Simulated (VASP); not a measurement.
Write the native input for VASP 6.6.1 that does the following.

| Item | Value |
| --- | --- |
| Task | single point |
| Functional | PBE |
| Potentials or basis | VASP PAW PBE potentials, release 64 (W_sv, Cl) |
| Cutoff | 500 eV |
| k mesh | 3 × 3 × 3 |
| Occupations | gaussian, width 0.2 eV |
| Spin | no spin polarisation |
| Dipole correction | no |
| Further INCAR settings | ALGO = Normal; EDIFF = 1e-06; NBANDS = 59 |

The structure of W3Cl lies in POSCAR:

```
W3Cl
1.0
    6.4806509474      0.0000000000      0.0000000000
   -3.2403254737      5.6124083535      0.0000000000
    0.0000000000      0.0000000000      4.2350294552
W Cl
6 2
Direct
    0.1395188538      0.2790377075      0.2500000000
    0.7209622925      0.8604811462      0.2500000000
    0.1395188538      0.8604811462      0.2500000000
    0.8604811462      0.7209622925      0.7500000000
    0.2790377075      0.1395188538      0.7500000000
    0.8604811462      0.1395188538      0.7500000000
    0.3333333333      0.6666666667      0.7500000000
    0.6666666667      0.3333333333      0.2500000000
```

The cell was generated, and may not be a known phase.

One way to write it, as run:

INCAR

```
ALGO     = Normal         # electronic algorithm
EDIFF    = 1E-6           # SCF threshold, eV
ENCUT    = 500            # plane-wave cutoff, eV
GGA      = PE             # functional
GGA_COMPAT= F            
ISIF     = 2              # what is computed and relaxed
ISMEAR   = 0              # smearing method
LASPH    = T              # aspherical terms in the spheres
LCHARG   = F              # write CHGCAR
LREAL    = F              # projectors in reciprocal space
LWAVE    = F              # write WAVECAR
NBANDS   = 59             # bands
NELM     = 120            # most SCF steps
PREC     = Accurate       # precision mode
SIGMA    = 0.2            # smearing width, eV
```

KPOINTS

```
k-points
0
Gamma
  3 3 3
```

Potentials or basis: VASP PAW PBE potentials, release 64 (W_sv, Cl).

Launch:

```console
$ cat potpaw_PBE.64/W_sv/POTCAR potpaw_PBE.64/Cl/POTCAR > POTCAR
$ mpirun -np 1 vasp_std > vasp.out
```

It gave:

The pressure is 0.7 GPa, the largest force is 0.013 eV/Å and the band gap on the k mesh is zero (bands 49 and 50 overlap by 0.46 eV).

Caveat: the k points lie up to 0.49 Å⁻¹ apart; spin-orbit coupling is left out, which moves the levels of the heavy elements.

It took 68 s on 1 thread of Intel Xeon 8481C, on a shared host, peak memory 0.26 GiB.
